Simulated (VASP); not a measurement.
Input of a VASP 6.6.1 run:

File INCAR:

```
SYSTEM = TlF
GGA      = CA             ! functional
ISMEAR   = 0              ! smearing method
SIGMA    = 0.03           ! smearing width, eV
LWAVE    = .FALSE.        ! write WAVECAR
LCHARG   = .FALSE.        ! write CHGCAR
ISIF     = 0              ! what is computed and relaxed
PREC     = Accurate       ! precision mode
LASPH    = .TRUE.         ! aspherical terms in the spheres
LREAL    = Auto         
ALGO     = Normal         ! electronic algorithm
EDIFF    = 1E-6           ! SCF threshold, eV
NELM     = 120            ! most SCF steps
GGA_COMPAT= .FALSE.      
ENCUT    = 520            ! plane-wave cutoff, eV
EFERMI   = MIDGAP       
NELMDL   = -8           
NBANDS   = 20             ! bands
ROPT     = -0.00025 -0.00025
```

File KPOINTS:

```
k-points
0
Gamma
  1 1 1
```

The input POSCAR:

```
TlF
1.0
    9.0000000000      0.0000000000      0.0000000000
    0.0000000000      9.0000000000      0.0000000000
    0.0000000000      0.0000000000     12.0000000000
F Tl
1 1
Direct
    0.5014444400      0.5023333300      0.4159817500
    0.5014444400      0.5023333300      0.5963515900
```

Potentials or basis: VASP PAW LDA potentials, release 64 (F, Tl_d).

Run with:

```sh
$ cat potpaw_LDA.64/F/POTCAR potpaw_LDA.64/Tl_d/POTCAR > POTCAR
$ mpirun -np 1 vasp_gam > vasp.out
```

What does it give for the largest force?

0.944 eV/Å.

Predict the gap between the frontier levels.

4.42 eV.

Forces in eV/Å, atoms in the order of the input:
```
F    0.000  0.000  0.944
Tl   0.000  0.000 -0.944
```

Caveat: the cell differs from its parent crystal (last atom moved by 0.08 Å along z); spin-orbit coupling is left out, which moves the levels of the heavy elements.

Run time: the LDA single point behind this (2 atoms in its input) took 21 s of wall time on one MPI rank of AMD EPYC 9R45 (Zen 5). The host was shared with other jobs.
